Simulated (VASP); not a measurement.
Here is a VASP 6.6.1 calculation.

File INCAR:

```
PREC     = Accurate       # precision mode
ENCUT    = 600            # plane-wave cutoff, eV
EDIFF    = 1E-6           # SCF threshold, eV
ISMEAR   = 0              # smearing method
SIGMA    = 0.01           # smearing width, eV
LREAL    = False          # projectors in reciprocal space
LASPH    = True           # aspherical terms in the spheres
NELM     = 120            # most SCF steps
ALGO     = Normal         # electronic algorithm
ISIF     = 2              # what is computed and relaxed
LWAVE    = False          # write WAVECAR
LCHARG   = False          # write CHGCAR
NBANDS   = 33             # bands
GGA_COMPAT= False
```

File KPOINTS:

```
regular mesh
0
Gamma
  4 4 3
```

The input POSCAR:

```
TiO2
1.0
    3.7812011331      0.0000371532     -0.0185501813
   -0.0008306733      3.7812010420     -0.0185501813
   -1.8627894659     -1.8632170452      4.9327142840
Ti O
2 4
Direct
    0.1252515673      0.8747484327      0.2500000000
    0.8747484327      0.1252515673      0.7500000000
    0.3283810278      0.0789575414      0.6570248516
    0.6716189722      0.9210424586      0.3429751484
    0.9210424586      0.6716189722      0.8429751484
    0.0789575414      0.3283810278      0.1570248516
```

Potentials or basis: VASP PAW LDA potentials, release 64 (Ti_sv, O).

The run is started by

```bash
$ cat potpaw_LDA.64/Ti_sv/POTCAR potpaw_LDA.64/O/POTCAR > POTCAR
$ mpirun -np 1 vasp_std > vasp.out
```

Question: Predict the band gap on the k mesh.

Answer: 2.18 eV (least direct gap 2.35 eV).

Question: Estimate the largest force.

Answer: 0.024 eV/Å.

Question: What does it give for the pressure?

Answer: -10.0 GPa.

Forces on the atoms (eV/Å):
```
Ti  -0.001  0.001  0.000
Ti   0.001 -0.001  0.000
O    0.000  0.000  0.024
O    0.000  0.000 -0.024
O    0.000  0.000 -0.024
O    0.000  0.000  0.024
```

Caveat: the k points lie up to 0.44 Å⁻¹ apart. A k mesh can miss the band edges.

Run time: the LDA single point behind this (6 atoms in its input) needed 84 s of wall time on one MPI rank of Intel Xeon 8481C. The host was shared with other jobs, which can slow a run.
